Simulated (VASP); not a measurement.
# SrGa3 (P1) in VASP: single point with PBE

Aim: the single point of SrGa3 with PBE.

Everything below comes from runs of VASP 6.6.1. Logs are shortened: lines on timing, memory, paths and dates and some standing lists are left out, and cuts for length are marked.

### Step 1. The cell of the first run

The typed cell holds 4 atoms: a = 4.569 Å, b = 4.460 Å, c = 4.550 Å, α = 89.39°, β = 90.97°, γ = 89.37°.

### Step 2. Single point, PBE (atoms moved at random and the cell strained at random)

INCAR

```
PREC = Accurate
ENCUT = 520
EDIFF = 1E-7
ISMEAR = 0
SIGMA = 0.05
LREAL = False
LASPH = True
NELM = 100
ALGO = Fast
ISIF = 2
LWAVE = False
LCHARG = False
GGA = PE
NBANDS = 32
```

KPOINTS

```
regular mesh
0
Gamma
  8 8 8
```

POSCAR

```
SrGa3
1.0
    4.5689908197      0.0248423606     -0.0386951899
    0.0248423606      4.4602892797      0.0240595265
   -0.0386951899      0.0240595265      4.5501380406
Sr Ga
1 3
Direct
   -0.0112392022      0.0046594133      0.0100879415
   -0.0032727094      0.4930168917      0.5012974510
    0.4957630050      0.5097233172     -0.0283503041
    0.5187489066     -0.0073996221      0.5169649115
```

Potentials or basis: VASP PAW PBE potentials, release 64 (Sr_sv, Ga_d).

Started as:

```console
> cat potpaw_PBE.64/Sr_sv/POTCAR potpaw_PBE.64/Ga_d/POTCAR > POTCAR
> mpirun -np 1 vasp_std > vasp.out
```

OUTCAR:

```text
PREC = Accurate
   ENCUT = 520
   EDIFF = 1E-7
   ISMEAR = 0
   LREAL = False
   LASPH = True
   NELM = 100
   ISIF = 2
   GGA = PE

 ion  position               nearest neighbor table
   1  0.989  0.005  0.010-   4 3.08   2 3.14   2 3.16   3 3.17   3 3.18   2 3.18   4 3.18   3 3.19
                             3 3.25   2 3.27   4 3.32   4 3.33
   2  0.997  0.493  0.501-   1 3.14   1 3.16   1 3.18   1 3.27
   3  0.496  0.510  0.972-   1 3.17   1 3.18   1 3.19   1 3.25
   4  0.519  0.993  0.517-   1 3.08   1 3.18   1 3.32   1 3.33

  LATTYP: Found a triclinic cell.
 ALAT       =     6.3379458943
 B/A-ratio  =     0.7037648198
 C/A-ratio  =     1.0260319254
 COS(alpha) =     0.0002603720
 COS(beta)  =     0.5111130919
 COS(gamma) =     0.6961303687

  Lattice vectors:

 A1 = (   0.0635375505,   4.4362297532,  -4.5260785141)
 A2 = (   0.0248423606,   4.4602892797,   0.0240595265)
 A3 = (   4.6076860096,   0.0007828341,  -4.5888332305)

Analysis of symmetry for initial positions (statically):
=====================================================================
 Subroutine PRICEL returns:
 Original cell was already a primitive cell.

 Routine SETGRP: Setting up the symmetry group for a
 triclinic supercell.

 Subroutine GETGRP returns: Found  1 space group operations
 (whereof  1 operations were pure point group operations)
 out of a pool of  2 trial point group operations.

The static configuration has the point symmetry C_1 .

Analysis of symmetry for dynamics (positions and initial velocities):
=====================================================================
 Subroutine PRICEL returns:
 Original cell was already a primitive cell.

 Routine SETGRP: Setting up the symmetry group for a
 triclinic supercell.

 Subroutine GETGRP returns: Found  1 space group operations
 (whereof  1 operations were pure point group operations)
 out of a pool of  2 trial point group operations.

The dynamic configuration has the point symmetry C_1 .

 Subroutine INISYM returns: Found  1 space group operations
 (whereof  1 operations are pure point group operations),
 and found     1 'primitive' translations

----------------------------------------------------------------------------------------

                                     Primitive cell

  volume of cell :      92.7152

  direct lattice vectors                    reciprocal lattice vectors
     4.568990820  0.024842361 -0.038695190     0.218889216 -0.001229218  0.001867973
     0.024842361  4.460289280  0.024059527    -0.001229218  0.224214003 -0.001196018
    -0.038695190  0.024059527  4.550138041     0.001867973 -0.001196018  0.219795762

  length of vectors
     4.569222206  4.460423350  4.550366179     0.218900638  0.224220562  0.219806953

  position of ions in fractional coordinates (direct lattice)
     0.988760798  0.004659413  0.010087941
     0.996727291  0.493016892  0.501297451
     0.495763005  0.509723317  0.971649696
     0.518748907  0.992600378  0.516964911

  ion indices of the primitive-cell ions
   primitive index   ion index
                 1           1
                 2           2
                 3           3
                 4           4

----------------------------------------------------------------------------------------

 KPOINTS: regular mesh

Automatic generation of k-mesh.
 Grid dimensions read from file:
 generate k-points for:    8    8    8

 Generating k-lattice:

  Cartesian coordinates                     Fractional coordinates (reciprocal lattice)
     0.027361152 -0.000153652  0.000233497     0.125000000 -0.000000000  0.000000000
    -0.000153652  0.028026750 -0.000149502     0.000000000  0.125000000 -0.000000000
     0.000233497 -0.000149502  0.027474470    -0.000000000  0.000000000  0.125000000

  Length of vectors
     0.027362580  0.028027570  0.027475869

  Shift w.r.t. Gamma in fractional coordinates (k-lattice)
     0.000000000  0.000000000  0.000000000

 Subroutine IBZKPT returns following result:
 ===========================================

 Found    260 irreducible k-points:

 Following reciprocal coordinates:
            Coordinates               Weight
  0.000000  0.000000  0.000000      1.000000
  0.125000  0.000000 -0.000000      2.000000
  0.250000  0.000000 -0.000000      2.000000
  0.375000  0.000000  0.000000      2.000000
  0.500000  0.000000 -0.000000      1.000000
  0.000000  0.125000 -0.000000      2.000000
[... 16 lines left out ...]
  0.125000  0.375000 -0.000000      2.000000
  0.250000  0.375000 -0.000000      2.000000
 [... further k-points ...]
   k-points           NKPTS =    260   k-points in BZ     NKDIM =    260   number of bands    NBANDS=     32
   number of dos      NEDOS =    301   number of ions     NIONS =      4
   total plane-waves  NPLWV =  46656
   dimension x,y,z NGX =    36 NGY =   36 NGZ =   36
   dimension x,y,z NGXF=    72 NGYF=   72 NGZF=   72
   ions per type =               1   3
   NGX,Y,Z   is equivalent  to a cutoff of  13.10, 13.42, 13.15 a.u.
   NGXF,Y,Z  is equivalent  to a cutoff of  26.20, 26.84, 26.30 a.u.
 SYSTEM =  unknown system
   PREC   = accura    normal or accurate (medium, high low for compatibility)
   ISTART =      0    job   : 0-new  1-cont  2-samecut
   ICHARG =      2    charge: 1-file 2-atom 10-const
   ISPIN  =      1    spin polarized calculation?
   LNONCOLLINEAR =      F non collinear calculations
   LSORBIT =      F    spin-orbit coupling
   LASPH  =      T    aspherical Exc in radial PAW
   ENCUT  =  520.0 eV  38.22 Ry    6.18 a.u.   8.50  8.29  8.46*2*pi/ulx,y,z
   NELM   =    100;   NELMIN=  2; NELMDL= -5     # of ELM steps
   EDIFF  = 0.1E-06   stopping-criterion for ELM
   LREAL  =      F    real-space projection
   EDIFFG = 0.1E-05   stopping-criterion for IOM
   NSW    =      0    number of steps for IOM
   IBRION =     -1    ionic relax: 0-MD 1-quasi-New 2-CG
   NFREE  =      0    steps in history (QN), initial steepest desc. (CG)
   ISIF   =      2    stress and relaxation
   ISYM   =      2    0-nonsym 1-usesym 2-fastsym
   POTIM  = 0.5000    time-step for ionic-motion
   TEBEG  =    0.0;   TEEND  =   0.0 temperature during run
   PSTRESS=    0.0 pullay stress
   NELECT =      49.0000    total number of electrons
   NUPDOWN=      -1.0000    fix difference up-down
   EMIN   =  10.00;   EMAX   =-10.00  energy-range for DOS
   EFERMI =   0.00;   METHOD = LEGACY
   ISMEAR =     0;   SIGMA  =   0.05  broadening in eV -4-tet -1-fermi 0-gaus
   EFERMI_NEDOS =   21; number of points for ismear=-14 and -15
   IALGO  =     68    algorithm
   IMIX   =      4    mixing-type and parameters
     AMIX     =   0.40;   BMIX     =  1.00
     AMIX_MAG =   1.60;   BMIX_MAG =  1.00
  volume/ion in A,a.u.               =      23.18       156.42
  Fermi-wavevector in a.u.,A,eV,Ry     =   1.323599  2.501240 23.836257  1.751915
  Thomas-Fermi vector in A             =   2.453196
   LORBIT       =      0    0 simple, 1 ext, 2 COOP (PROOUT), +10 PAW based schemes
   GGA     = PE    functional components
   LHFCALC =     F    Hartree Fock is set to
   AEXX    =    0.0000 exact exchange contribution
   IVDW    =     0    specifies the selected vdW correction
   LEPSILON=     F    determine dielectric tensor
   LRPA    =     F    only Hartree local field effects (RPA)
 non-spin polarized calculation
 RMM-DIIS sequential band-by-band and
 Gauss-broadening in eV      SIGMA  =   0.05
  energy-cutoff  :      520.00
  volume of cell :       92.72
 maximum number of plane-waves:      2514
 NGX is ok and might be reduce to    36
   NGX = 17   NGY = 17   NGZ = 17

 number of electron      49.0000013 magnetization

 Free energy of the ion-electron system (eV)
  ---------------------------------------------------
  ext. energy  EPLUGINS =         0.00000000
  ---------------------------------------------------
  free energy    TOTEN  =       -11.14328284 eV

  energy without entropy =      -11.13983830  energy(sigma->0) =      -11.14156057

 E-fermi :   4.0688     XC(G=0): -10.1582

 val. band max:        4.0664184284   @ k =   0.1250   0.3750   0.5000
 cond. band min:       4.0699041742   @ k =   0.2500  -0.3750   0.3750
 fundamental gap:      0.0034857458
 Fermi energy:         4.0687927831

 k-point     1 :       0.0000    0.0000    0.0000
  band No.  band energies     occupation
      1     -30.6390      2.00000
      2     -12.7813      2.00000
      3     -12.7668      2.00000
      4     -12.7536      2.00000
      5     -10.6850      2.00000
      6     -10.6770      2.00000
[... 24 lines left out ...]
     31       8.2452      0.00000
     32       8.5428      0.00000

 k-point     2 :       0.1250    0.0000   -0.0000
  band No.  band energies     occupation
      1     -30.6385      2.00000
      2     -12.7959      2.00000
      3     -12.7733      2.00000
      4     -12.7554      2.00000
      5     -10.6836      2.00000
      6     -10.6689      2.00000
[... 24 lines left out ...]
     31       8.6746      0.00000
     32       9.2098      0.00000

 k-point     3 :       0.2500    0.0000   -0.0000
  band No.  band energies     occupation
      1     -30.6375      2.00000
      2     -12.8408      2.00000
      3     -12.7786      2.00000
      4     -12.7597      2.00000
      5     -10.6800      2.00000
      6     -10.6465      2.00000
[... 24 lines left out ...]
     31       8.9668      0.00000
     32      10.0577      0.00000

 k-point     4 :       0.3750    0.0000    0.0000
  band No.  band energies     occupation
      1     -30.6365      2.00000
      2     -12.8859      2.00000
      3     -12.7825      2.00000
      4     -12.7639      2.00000
      5     -10.6760      2.00000
      6     -10.6226      2.00000
[... 654 lines left out ...]
     31       9.1260      0.00000
     32       9.2849      0.00000

 k-point    23 :       0.1250    0.3750   -0.0000
  band No.  band energies     occupation
      1     -30.6353      2.00000
      2     -12.8821      2.00000
      3     -12.7991      2.00000
      4     -12.7816      2.00000
      5     -10.6553      2.00000
      6     -10.6284      2.00000
[... 24 lines left out ...]
     31       8.8229      0.00000
     32       9.2821      0.00000

 k-point    24 :       0.2500    0.3750   -0.0000
  band No.  band energies     occupation
      1     -30.6343      2.00000
      2     -12.8736      2.00000
      3     -12.8290      2.00000
      4     -12.7866      2.00000
      5     -10.6438      2.00000
      6     -10.6303      2.00000
[... 24 lines left out ...]
     31       9.4092      0.00000
     32       9.8061      0.00000

 [... further k-points ...]

------------------------ aborting loop because EDIFF is reached ----------------------------------------

  FORCE on cell =-STRESS in cart. coord.  units (eV):
  Direction    XX          YY          ZZ          XY          YZ          ZX
  --------------------------------------------------------------------------------------
  -------------------------------------------------------------------------------------
  Total       -0.0185036      0.5639103      0.3262779     -0.1694829     -0.2008731      0.3753407
  in kB       -0.3197535      9.7447284      5.6382894     -2.9287728     -3.4712146      6.4861265
  external PRESSURE =       5.0210881 kB  Pullay stress =       0.0000000 kB

 VOLUME and BASIS-vectors are now :
 -----------------------------------------------------------------------------
  energy-cutoff  :      520.00
  volume of cell :       92.72
      direct lattice vectors                 reciprocal lattice vectors
     4.568990820  0.024842361 -0.038695190     0.218889216 -0.001229218  0.001867973
     0.024842361  4.460289280  0.024059527    -0.001229218  0.224214003 -0.001196018
    -0.038695190  0.024059527  4.550138041     0.001867973 -0.001196018  0.219795762

 POSITION                                       TOTAL-FORCE (eV/Angst)
 -----------------------------------------------------------------------------------
      4.51736      0.04559      0.00775         0.452428     -0.079413      0.034778
      4.54689      2.23582      2.25427         0.003219      0.113013      0.093360
      2.24020      2.30921      4.41422        -0.111032     -0.062504     -0.001289
      2.37481      4.45261      2.35607        -0.344616      0.028904     -0.126849
 -----------------------------------------------------------------------------------
    total drift:                               -0.000464      0.000061      0.000089

  FREE ENERGIE OF THE ION-ELECTRON SYSTEM (eV)
  ---------------------------------------------------
  free  energy   TOTEN  =       -11.1432828400 eV

  energy  without entropy=      -11.1398383025  energy(sigma->0) =      -11.14156057
```

It took 18 min on 1 thread of Intel Xeon 6975P-C (Granite Rapids), shared host; peak memory 0.7 GiB.

Results:

```yaml
Free_energy: -11.1433 eV
Pressure: 0.5 GPa
Largest_force: 0.461 eV/Å
Band_gap_on_the_k_mesh: zero (an odd number of electrons rules out a gap without spin polarisation)
```

Forces on the atoms (eV/Å):
```
Sr   0.452 -0.079  0.035
Ga   0.003  0.113  0.093
Ga  -0.111 -0.063 -0.001
Ga  -0.345  0.029 -0.127
```

Stress tensor (GPa, compression positive):
```
-0.03 -0.29  0.65
-0.29  0.97 -0.35
 0.65 -0.35  0.56
```

Caveat: the cell differs from its parent crystal (atoms moved at random and the cell strained at random).
